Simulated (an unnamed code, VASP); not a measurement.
## One calculation of Zr2N, two programs

INCAR

```
PREC = Accurate
ENCUT = 600
EDIFF = 1E-7
ISMEAR = 0
SIGMA = 0.1
LREAL = F
LASPH = T
NELM = 120
ALGO = Normal
ISIF = 3
LWAVE = F
LCHARG = F
GGA = PE
IBRION = 2
NSW = 100
EDIFFG = -0.01
GGA_COMPAT = F
NELMIN = 4
```

KPOINTS

```
Automatic mesh
0
Gamma
  14 14 10
```

The input POSCAR:

```
Zr2N
1.0
    3.2673017000      0.0000000000      0.0000000000
    0.0000000000      3.2673017000      0.0000000000
    0.0000000000      0.0000000000      4.5042576000
Zr N
2 1
Direct
    0.5000000000      0.5000000000      0.0000000000
    0.0000000000      0.0000000000      0.5000000000
    0.5000000000      0.5000000000      0.5000000000
```

Input for the unnamed code:

```yaml
crystal:
  lattice:
    - [3.2673017, 0.0, 0.0]
    - [0.0, 3.2673017, 0.0]
    - [0.0, 0.0, 4.5042576]
  atoms:
    - { symbol: Zr, position: [0.5, 0.5, 0.0] }
    - { symbol: Zr, position: [0.0, 0.0, 0.5] }
    - { symbol: "N", position: [0.5, 0.5, 0.5] }
basis:
  ecutwfc: 420
kpoints:
  mp_grid: { grid: [14, 14, 10] }
hamiltonian:
  xc: pbe
scf:
  occupations: { method: gaussian, width: 0.1 }
output:
  forces: true
  stress: true
  eigenvalues: true
relax:
  adjacent_minimum: "off"
  f_tol: 0.01
  max_steps: 80
  cell: { stress_tol: 0.05 }
```

Alike in both runs: task relaxation of cell and atoms; functional PBE; k mesh 14 × 14 × 10; occupations gaussian, width 0.1 eV; no spin polarisation.

```csv
,VASP,unnamed code
version,VASP 6.6.1,unnamed code
potentials or method,"VASP PAW PBE potentials, release 64 (Zr_sv, N), cutoff 600 eV","scalar-relativistic, plane waves, PAW"
valence electrons in the cell,29,29
```

The unnamed code gave:

| Item | Value |
| --- | --- |
| gap on the k mesh at the Fermi level, each at its own relaxed structure (eV) | none |
| relaxed volume (Å³/atom) | 16.03 |
| relaxed cell length with the largest relative difference (Å) | 4.504 |

Task: What did VASP give for the same quantities?

Result: gap on the k mesh at the Fermi level, each at its own relaxed structure (eV): none; relaxed volume (Å³/atom): 16.04; relaxed cell length with the largest relative difference (Å): 4.505.

A gap of «none» marks a metal or a gap that the smearing closes.

Run times:

|  | unnamed code | VASP |
| --- | --- | --- |
| wall time | 19 s | not given |
| run on | 1 thread | 1 core |
| processor | Arm Neoverse V2 | Intel Xeon 8259CL |
| launch command | `dft run input.yaml --threads 1 --pin off --max-ram 3072MiB --backend cpu --events-out ev --progress --plain --runs-dir out` | `mpirun -np 1 vasp_std > vasp.out` |

Each time is that of a single run on a host shared with other jobs, which can slow it. The unnamed code's time covers its whole relaxation, of 2 steps. The unnamed code was a development build.
